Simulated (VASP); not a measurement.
# Cd3Cl3O (R3m) in VASP: further runs

Runs on Cd3Cl3O. Level: PBE. Tasks: single point.

Program: VASP 6.6.1. These are calculated values, not measurements. Logs are shortened: lines on timing, memory, paths and dates and some standing lists are left out, and cuts for length are marked.

### 1 The cell of the first run

The structure is trigonal, space group R3m (No. 160). Conventional cell: a = 7.820 Å, b = 7.820 Å, c = 9.352 Å, α = 90.00°, β = 90.00°, γ = 120.00°. Cd (site symmetry m) has 1 O at 2.19 Å and 4 Cl at 2.67 to 2.90 Å within 3.0 Å. Cl (site symmetry m) has 4 Cd at 2.67 to 2.90 Å within 3.5 Å. Within 2.9 Å of O (site symmetry 3m) lie 3 Cd at 2.19 Å.

### 2 Single point, PBE, collinear spin, ferromagnetic start

File INCAR:

```
SYSTEM = Cd3Cl3O
  PREC = Accurate
  ENCUT = 700
  EDIFF = 1E-6
  ISMEAR = 0
  SIGMA = 0.1
  LREAL = .FALSE.
  LASPH = .TRUE.
  NELM = 200
  ALGO = Normal
  ISIF = 2
  LWAVE = .FALSE.
  LCHARG = .FALSE.
  ISPIN = 2
  MAGMOM = 0 0 0 0 0 0 1
  LORBIT = 11
  GGA = PE
  NBANDS = 56
  GGA_COMPAT = .FALSE.
```

File KPOINTS:

```
Automatic mesh
0
G
  3 3 3
  0 0 0
```

File POSCAR:

```
Cd3Cl3O
1.0
    3.9102103844      2.2575610180      3.1171858600
   -3.9102103844      2.2575610180      3.1171858600
    0.0000000000     -4.5151220360      3.1171858600
Cd Cl O
3 3 1
Direct
    0.5082703832      0.0699757562      0.5082703832
    0.5082703832      0.5082703832      0.0699757562
    0.0699757562      0.5082703832      0.5082703832
    0.9851847498      0.9851847498      0.4821523489
    0.4821523489      0.9851847498      0.9851847498
    0.9851847498      0.4821523489      0.9851847498
    0.4624469967      0.4624469967      0.4624469967
```

Potentials or basis: VASP PAW PBE potentials, release 64 (Cd_sv_GW, Cl, O).

Command:

```bash
> cat potpaw_PBE.64/Cd_sv_GW/POTCAR potpaw_PBE.64/Cl/POTCAR potpaw_PBE.64/O/POTCAR > POTCAR
> mpirun -np 1 vasp_std > vasp.out
```

OUTCAR:

```text
SYSTEM = Cd3Cl3O
   PREC = Accurate
   ENCUT = 700
   EDIFF = 1E-6
   ISMEAR = 0
   LREAL = .FALSE.
   LASPH = .TRUE.
   NELM = 200
   ISIF = 2
   ISPIN = 2
   LORBIT = 11
   GGA = PE

 ion  position               nearest neighbor table
   1  0.508  0.070  0.508-   7 2.19
   2  0.508  0.508  0.070-   7 2.19
   3  0.070  0.508  0.508-   7 2.19
   4  0.985  0.985  0.482-
   5  0.482  0.985  0.985-
   6  0.985  0.482  0.985-
   7  0.462  0.462  0.462-   2 2.19   1 2.19   3 2.19

  LATTYP: Found a trigonal (rhomboedric) cell.
 ALAT       =     5.4866360082
 COS(alpha) =    -0.0158227768

  Lattice vectors:

 A1 = (   3.9102103844,   2.2575610180,   3.1171858600)
 A2 = (  -3.9102103844,   2.2575610180,   3.1171858600)
 A3 = (   0.0000000000,  -4.5151220360,   3.1171858600)

Analysis of symmetry for initial positions (statically):
=====================================================================
 Subroutine PRICEL returns:
 Original cell was already a primitive cell.

 Routine SETGRP: Setting up the symmetry group for a
 trigonal (rhombohedral) supercell.

 Subroutine GETGRP returns: Found  6 space group operations
 (whereof  6 operations were pure point group operations)
 out of a pool of 12 trial point group operations.

The static configuration has the point symmetry C_3v.

Analysis of symmetry for dynamics (positions and initial velocities):
=====================================================================
 Subroutine PRICEL returns:
 Original cell was already a primitive cell.

 Routine SETGRP: Setting up the symmetry group for a
 trigonal (rhombohedral) supercell.

 Subroutine GETGRP returns: Found  6 space group operations
 (whereof  6 operations were pure point group operations)
 out of a pool of 12 trial point group operations.

The dynamic configuration has the point symmetry C_3v.

Analysis of structural, dynamic, and magnetic symmetry:
=====================================================================
 Subroutine PRICEL returns:
 Original cell was already a primitive cell.

 Routine SETGRP: Setting up the symmetry group for a
 trigonal (rhombohedral) supercell.

 Subroutine GETGRP returns: Found  6 space group operations
 (whereof  6 operations were pure point group operations)
 out of a pool of 12 trial point group operations.

The overall configuration has the point symmetry C_3v.

 Subroutine INISYM returns: Found  6 space group operations
 (whereof  6 operations are pure point group operations),
 and found     1 'primitive' translations

----------------------------------------------------------------------------------------

                                     Primitive cell

  volume of cell :     165.1025

  direct lattice vectors                    reciprocal lattice vectors
     3.910210384  2.257561018  3.117185860     0.127870358  0.073825985  0.106934058
    -3.910210384  2.257561018  3.117185860    -0.127870358  0.073825985  0.106934058
     0.000000000 -4.515122036  3.117185860     0.000000000 -0.147651971  0.106934058

  length of vectors
     5.486636008  5.486636008  5.486636008     0.182307425  0.182307425  0.182307425

  position of ions in fractional coordinates (direct lattice)
     0.508270383  0.069975756  0.508270383
     0.508270383  0.508270383  0.069975756
     0.069975756  0.508270383  0.508270383
     0.985184750  0.985184750  0.482152349
     0.482152349  0.985184750  0.985184750
     0.985184750  0.482152349  0.985184750
     0.462446997  0.462446997  0.462446997

  ion indices of the primitive-cell ions
   primitive index   ion index
                 1           1
                 2           2
[... 31 lines left out ...]

 Following reciprocal coordinates:
            Coordinates               Weight
  0.000000  0.000000  0.000000      1.000000
  0.333333  0.000000  0.000000      6.000000
  0.333333  0.333333  0.000000      6.000000
 -0.333333  0.333333  0.000000      6.000000
  0.333333  0.333333  0.333333      2.000000
 -0.333333  0.333333  0.333333      6.000000
   k-points           NKPTS =      6   k-points in BZ     NKDIM =      6   number of bands    NBANDS=     56
   number of dos      NEDOS =    301   number of ions     NIONS =      7
   total plane-waves  NPLWV = 110592
   dimension x,y,z NGX =    48 NGY =   48 NGZ =   48
   dimension x,y,z NGXF=    96 NGYF=   96 NGZF=   96
   ions per type =               3   3   1
   NGX,Y,Z   is equivalent  to a cutoff of  14.54, 14.54, 14.54 a.u.
   NGXF,Y,Z  is equivalent  to a cutoff of  29.09, 29.09, 29.09 a.u.
 SYSTEM =  Cd3Cl3O
   PREC   = accura    normal or accurate (medium, high low for compatibility)
   ISTART =      0    job   : 0-new  1-cont  2-samecut
   ICHARG =      2    charge: 1-file 2-atom 10-const
   ISPIN  =      2    spin polarized calculation?
   LNONCOLLINEAR =      F non collinear calculations
   LSORBIT =      F    spin-orbit coupling
   LASPH  =      T    aspherical Exc in radial PAW
   ENCUT  =  700.0 eV  51.45 Ry    7.17 a.u.  11.84 11.84 11.84*2*pi/ulx,y,z
   NELM   =    200;   NELMIN=  2; NELMDL= -5     # of ELM steps
   EDIFF  = 0.1E-05   stopping-criterion for ELM
   LREAL  =      F    real-space projection
   EDIFFG = 0.1E-04   stopping-criterion for IOM
   NSW    =      0    number of steps for IOM
   IBRION =     -1    ionic relax: 0-MD 1-quasi-New 2-CG
   NFREE  =      0    steps in history (QN), initial steepest desc. (CG)
   ISIF   =      2    stress and relaxation
   ISYM   =      2    0-nonsym 1-usesym 2-fastsym
   POTIM  = 0.5000    time-step for ionic-motion
   TEBEG  =    0.0;   TEEND  =   0.0 temperature during run
   PSTRESS=    0.0 pullay stress
   NELECT =      87.0000    total number of electrons
   NUPDOWN=      -1.0000    fix difference up-down
   EMIN   =  10.00;   EMAX   =-10.00  energy-range for DOS
   EFERMI =   0.00;   METHOD = LEGACY
   ISMEAR =     0;   SIGMA  =   0.10  broadening in eV -4-tet -1-fermi 0-gaus
   EFERMI_NEDOS =   21; number of points for ismear=-14 and -15
   IALGO  =     38    algorithm
   IMIX   =      4    mixing-type and parameters
     AMIX     =   0.40;   BMIX     =  1.00
     AMIX_MAG =   1.60;   BMIX_MAG =  1.00
  volume/ion in A,a.u.               =      23.59       159.17
  Fermi-wavevector in a.u.,A,eV,Ry     =   1.322300  2.498785 23.789484  1.748478
  Thomas-Fermi vector in A             =   2.451991
   LORBIT       =     11    0 simple, 1 ext, 2 COOP (PROOUT), +10 PAW based schemes
   GGA     = PE    functional components
   LHFCALC =     F    Hartree Fock is set to
   AEXX    =    0.0000 exact exchange contribution
   IVDW    =     0    specifies the selected vdW correction
   LEPSILON=     F    determine dielectric tensor
   LRPA    =     F    only Hartree local field effects (RPA)
 spin polarized calculation
 Gauss-broadening in eV      SIGMA  =   0.10
  energy-cutoff  :      700.00
  volume of cell :      165.10
 maximum number of plane-waves:      6955
   NGX = 23   NGY = 23   NGZ = 23

 number of electron      87.0000008 magnetization       0.0006610

 Free energy of the ion-electron system (eV)
  ---------------------------------------------------
  ext. energy  EPLUGINS =         0.00000000
  ---------------------------------------------------
  free energy    TOTEN  =       -18.24667661 eV

  energy without entropy =      -18.22032829  energy(sigma->0) =      -18.23350245

 E-fermi :   4.0688     XC(G=0):  -9.1591

 val. band max:        3.4419422863   @ k =   0.0000   0.0000   0.0000
 cond. band min:       4.0748391170   @ k =   0.3333   0.0000   0.0000
 fundamental gap:      0.6328968307
 Fermi energy:         4.0688390550

 spin component 1

 k-point     1 :       0.0000    0.0000    0.0000
  band No.  band energies     occupation
      1     -99.1946      1.00000
      2     -99.1945      1.00000
      3     -99.1945      1.00000
      4     -60.2926      1.00000
      5     -60.2926      1.00000
      6     -60.2926      1.00000
[... 337 lines left out ...]
     54      10.7434      0.00000
     55      11.1067      0.00000
 Fermi energy:         4.0688390550

 spin component 2

 k-point     1 :       0.0000    0.0000    0.0000
  band No.  band energies     occupation
      1     -99.1946      1.00000
      2     -99.1945      1.00000
      3     -99.1945      1.00000
      4     -60.2926      1.00000
      5     -60.2926      1.00000
      6     -60.2926      1.00000
[... 337 lines left out ...]
     54      10.7435      0.00000
     55      11.1089      0.00000
 [bands above 55 left out]

------------------------ aborting loop because EDIFF is reached ----------------------------------------

  FORCE on cell =-STRESS in cart. coord.  units (eV):
  Direction    XX          YY          ZZ          XY          YZ          ZX
  --------------------------------------------------------------------------------------
  -------------------------------------------------------------------------------------
  Total        0.2186399      0.2186399      0.2311270      0.0000000      0.0000000      0.0000000
  in kB        2.1217120      2.1217120      2.2428885      0.0000000      0.0000000      0.0000000
  external PRESSURE =       2.1621042 kB  Pullay stress =       0.0000000 kB

 VOLUME and BASIS-vectors are now :
 -----------------------------------------------------------------------------
  energy-cutoff  :      700.00
  volume of cell :      165.10
      direct lattice vectors                 reciprocal lattice vectors
     3.910210384  2.257561018  3.117185860     0.127870358  0.073825985  0.106934058
    -3.910210384  2.257561018  3.117185860    -0.127870358  0.073825985  0.106934058
     0.000000000 -4.515122036  3.117185860     0.000000000 -0.147651971  0.106934058

 POSITION                                       TOTAL-FORCE (eV/Angst)
 -----------------------------------------------------------------------------------
      1.71382     -0.98948      3.38687         0.056744     -0.032761     -0.016252
      0.00000      1.97895      3.38687         0.000000      0.065522     -0.016252
     -1.71382     -0.98948      3.38687        -0.056744     -0.032761     -0.016252
      0.00000      2.27125      7.64497         0.000000      0.011043      0.003642
     -1.96696     -1.13563      7.64497        -0.009563     -0.005521      0.003642
      1.96696     -1.13563      7.64497         0.009563     -0.005521      0.003642
      0.00000      0.00000      4.32460         0.000000      0.000000      0.037829
 -----------------------------------------------------------------------------------
    total drift:                               -0.000000      0.000005      0.003620

  FREE ENERGIE OF THE ION-ELECTRON SYSTEM (eV)
  ---------------------------------------------------
  free  energy   TOTEN  =       -18.2466766059 eV

  energy  without entropy=      -18.2203282874  energy(sigma->0) =      -18.23350245

 total charge

# of ion       s       p       d       f       tot
--------------------------------------------------
    1        2.267   6.114   9.223   0.007  17.611
    2        2.267   6.114   9.223   0.007  17.611
    3        2.267   6.114   9.223   0.007  17.611
    4        1.610   3.487   0.000   0.000   5.097
    5        1.610   3.487   0.000   0.000   5.097
    6        1.610   3.487   0.000   0.000   5.097
    7        1.575   3.314   0.000   0.000   4.889
--------------------------------------------------
tot         13.205  32.117  27.668   0.022  73.011

 magnetization (x)

# of ion       s       p       d       f       tot
--------------------------------------------------
    1        0.000   0.000  -0.000   0.000   0.000
    2        0.000   0.000  -0.000   0.000   0.000
    3        0.000   0.000  -0.000   0.000   0.000
    4        0.000   0.000   0.000   0.000   0.000
    5        0.000   0.000   0.000   0.000   0.000
    6        0.000   0.000   0.000   0.000   0.000
    7        0.000   0.000   0.000   0.000   0.000
--------------------------------------------------
tot          0.000   0.000  -0.000   0.000   0.000
```

Run time: 2.3 min. Hardware: 1 thread of Intel Xeon 6975P-C (Granite Rapids), shared host; peak memory 0.48 GiB.

What came out:

- Free energy: -18.2467 eV
- Pressure: 0.2 GPa
- Largest force: 0.068 eV/Å
- Net moment: 0.00 μB per cell
- Valence electrons inside the program's atomic spheres: Cd 17.61; Cl 5.10; O 4.89

Forces on the atoms (eV/Å):
```
Cd   0.057 -0.033 -0.016
Cd   0.000  0.066 -0.016
Cd  -0.057 -0.033 -0.016
Cl   0.000  0.011  0.004
Cl  -0.010 -0.006  0.004
Cl   0.010 -0.006  0.004
O    0.000  0.000  0.038
```

Levels at points of the mesh, in eV from the Fermi level:
Spin up:
```csv
k point,band 39,band 40,band 41,band 42,band 43,band 44,band 45,band 46,band 47,band 48
"(0.00, 0.00, 0.00)",-4.06,-3.89,-3.56,-3.56,-3.18,-2.31,-0.63,-0.63,4.62,4.82
```
Spin down:
| k point | band 40 | band 41 | band 42 | band 43 | band 44 | band 45 | band 46 | band 47 |
| --- | --- | --- | --- | --- | --- | --- | --- | --- |
| (0.00, 0.00, 0.00) | -3.89 | -3.56 | -3.56 | -3.18 | -2.31 | -0.63 | -0.63 | 4.62 |

Caveat: the k points lie up to 0.38 Å⁻¹ apart.

### 3 Single point, PBE

This run uses another cell than the first one, of 23.69 Å³/atom.

File INCAR:

```
ALGO = Normal ; EDIFF = 1E-6
ENCUT = 700 ; GGA = PE
GGA_COMPAT = F ; ISIF = 2
ISMEAR = 0 ; LASPH = T
LCHARG = T ; LELF = T
LREAL = F ; LVHAR = T
LWAVE = F ; NBANDS = 52
NELM = 120 ; PREC = Accurate
SIGMA = 0.1
```

File KPOINTS:

```
k-points
0
Gamma
  6 6 6
```

File POSCAR:

```
Cd3Cl3O
1.0
    3.9116054197      2.2583664420      3.1282752040
   -3.9116054197      2.2583664420      3.1282752040
    0.0000000000     -4.5167328841      3.1282752040
Cd Cl O
3 3 1
Direct
    0.5087777859      0.0686826763      0.5087777859
    0.5087777859      0.5087777859      0.0686826763
    0.0686826763      0.5087777859      0.5087777859
    0.9856892775      0.9856892775      0.4826757011
    0.4826757011      0.9856892775      0.9856892775
    0.9856892775      0.4826757011      0.9856892775
    0.4611928637      0.4611928637      0.4611928637
```

Potentials or basis: VASP PAW PBE potentials, release 64 (Cd_sv_GW, Cl, O).

Command:

```bash
> cat potpaw_PBE.64/Cd_sv_GW/POTCAR potpaw_PBE.64/Cl/POTCAR potpaw_PBE.64/O/POTCAR > POTCAR
> mpirun -np 1 vasp_std > vasp.out
```

Wall time 9.1 min (1 thread of Intel Xeon Platinum 8259CL at 2.50GHz (Skylake/Cascade Lake), shared host); peak memory 0.58 GiB.

It converged, with:

```
Free energy            : -18.3004 eV
Pressure               : 0.0 GPa
Largest force          : 0.016 eV/Å
Band gap on the k mesh : zero (an odd number of electrons rules out a gap without spin polarisation)
```

Forces in eV/Å, atoms in the order of the input:
```
Cd   0.013 -0.007 -0.004
Cd   0.000  0.015 -0.004
Cd  -0.013 -0.007 -0.004
Cl   0.000  0.000 -0.001
Cl   0.000  0.000 -0.001
Cl   0.000  0.000 -0.001
O    0.000  0.000  0.016
```

Levels at points of the mesh, in eV from the Fermi level:
| k point | band 41 | band 42 | band 43 | band 44 | band 45 | band 46 |
| --- | --- | --- | --- | --- | --- | --- |
| (0.00, 0.00, 0.00) | -3.45 | -3.45 | -3.06 | -2.20 | -0.52 | -0.52 |
| (0.50, 0.00, 0.00) | -3.84 | -3.51 | -3.13 | 0.01 | 0.17 | 1.28 |
| (0.50, 0.50, 0.00) | -3.58 | -3.12 | -3.01 | 1.36 | 1.40 | 1.71 |
| (0.50, 0.50, 0.50) | -3.03 | -3.03 | -2.88 | 1.04 | 2.49 | 2.49 |

Caveat: an odd number of electrons without spin polarisation forces a metal; a magnetic or distorted state may lie lower.

The gap in the log of VASP goes by the Fermi energy; the results here count the filled bands.